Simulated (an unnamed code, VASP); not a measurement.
**Pd: VASP beside the unnamed code**

```xyz
2
Lattice="0.0000 2.7082 2.7082 2.7082 0.0000 2.7082 2.7082 2.7082 0.0000" Properties=species:S:1:pos:R:3 pbc="T T T"
Pd    0.6771    0.6771    0.6771
Pd    4.7394    4.7394    4.7394
```

Alike in both runs: task relaxation of cell and atoms; functional RPBE; k mesh 10 × 10 × 10; occupations fermi-dirac, width 0.1 eV; no spin polarisation.

```csv
,VASP,unnamed code
version,VASP 6.6.1,unnamed code
potentials or method,"VASP PAW PBE potentials, release 64 (Pd), cutoff 500 eV","plane waves (420 eV) with PAW, scalar-relativistic"
valence electrons in the cell,20,36
```

|  | VASP | unnamed code | unnamed code less VASP |
| --- | --- | --- | --- |
| relaxed volume (Å³/atom) | 25.52 | 25.67 | +0.149 |
| relaxed cell length with the largest relative difference (Å) | 4.164 | 4.172 | +0.0081 |

VASP's potentials were made for PBE, not for RPBE. VASP's potentials hold 20 valence electrons a cell and the unnamed code's 36, so a difference there can come from the potentials and not from the codes.

Noted on VASP's run: the volume moved by over 15 %.

Run times:

|  | VASP | unnamed code |
| --- | --- | --- |
| wall time | not given | 8.6 s |
| run on | 1 core | 2 threads |
| processor | Intel Xeon 8259CL | Arm Neoverse V2 |
| launch command | `mpirun -np 1 vasp_std > vasp.out` | `dft run input.yaml --threads 2 --pin off --max-ram 5120MiB --backend cpu --events-out ev --progress --plain --runs-dir out` |

Each run was timed once on a host shared with other jobs, which can slow it. The unnamed code's time covers its whole relaxation, of 9 steps. The unnamed code was a development build. These times show the scale of the cost.
